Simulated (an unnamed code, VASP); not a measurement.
**One calculation of ZnS, two programs**

The input POSCAR:

```
ZnS
1.0
    3.7876881396      0.0000000000      0.0000000000
   -1.8938440698      3.2802341505      0.0000000000
    0.0000000000      0.0000000000      6.2457351519
Zn S
2 2
Direct
    0.3333333333      0.6666666667      0.0053880718
    0.6666666667      0.3333333333      0.5053880718
    0.3333333333      0.6666666667      0.3796119282
    0.6666666667      0.3333333333      0.8796119282
```

Contents of INCAR.step1:

```
PREC = Accurate ; ENCUT = 520
ISMEAR = 0 ; SIGMA = 0.05
LREAL = F ; LASPH = T
NELM = 100 ; NBANDS = 26
GGA = PE ; ALGO = Normal
EDIFF = 1E-4 ; LWAVE = T
LCHARG = F
```

The input INCAR.step2:

```
PREC = Accurate ; ENCUT = 520
EDIFF = 1E-6 ; ISMEAR = 0
SIGMA = 0.05 ; LREAL = F
LASPH = T ; NELM = 100
ALGO = Normal ; ISIF = 2
LWAVE = F ; LCHARG = T
METAGGA = R2SCAN ; LMIXTAU = T
LELF = T ; LVHAR = T
NBANDS = 26 ; ISTART = 1
```

File KPOINTS:

```
Automatic mesh
0
Gamma
  6 6 4
```

Input for the unnamed code:

```yaml
crystal:
  lattice:
    - [3.7876881396, 0.0, 0.0]
    - [-1.8938440698, 3.2802341505, 0.0]
    - [0.0, 0.0, 6.2457351519]
  atoms:
    - { symbol: Zn, position: [0.3333333333, 0.6666666667, 0.0053880718] }
    - { symbol: Zn, position: [0.6666666667, 0.3333333333, 0.5053880718] }
    - { symbol: S, position: [0.3333333333, 0.6666666667, 0.3796119282] }
    - { symbol: S, position: [0.6666666667, 0.3333333333, 0.8796119282] }
basis:
  ecutwfc: 500
kpoints:
  mp_grid: { grid: [6, 6, 4] }
hamiltonian:
  xc: r2scan
scf:
  occupations: { method: gaussian, width: 0.05 }
output:
  forces: true
  stress: true
  eigenvalues: true
```

Change from the starting cell: strain -0.0050 x Voigt [1, 1, 0, 0, 0, 0], atoms carried along.

Alike in both runs: task single point; functional r2SCAN; k mesh 6 × 6 × 4; occupations gaussian, width 0.05 eV; no spin polarisation.

|  | VASP | unnamed code |
| --- | --- | --- |
| version | VASP 6.6.1 | unnamed code |
| potentials or method | VASP PAW PBE potentials, release 64 (Zn, S) | scalar-relativistic, plane waves, PAW |
| plane-wave cutoff (eV) | 520 | 500 |
| valence electrons in the cell | 36 | 36 |

The unnamed code gave:

```
gap on the k mesh at the Fermi level (eV)                     : 2.81
least direct gap on the mesh (eV)                             : 2.81
pressure (GPa)                                                : 0.8
traceless stress, the component that is largest in VASP (GPa) : -0.51
rms of the force components (eV/Å)                            : 0.021
```

Problem. Estimate VASP's values.

Solution. gap on the k mesh at the Fermi level (eV): 2.82; least direct gap on the mesh (eV): 2.82; pressure (GPa): 0.9; traceless stress, the component that is largest in VASP (GPa): -0.54; rms of the force components (eV/Å): 0.022.

VASP's potentials were made for PBE, not for r2SCAN. Atom by atom the forces differ by 0.001 eV/Å (rms over components). With one functional, cell and mesh, what is left measures potentials, basis and numerics.

How long it took:

- unnamed code: 7.3 s of wall time on 1 thread of an Intel Xeon at 2.7 GHz, started by `dft run input.yaml --threads 1 --pin off --max-ram 2560MiB --backend cpu --events-out ev --progress --plain --runs-dir out`.

Each run was timed once on a shared host, so it is rough. A time includes anything else that the run computed. The unnamed code was a development build.
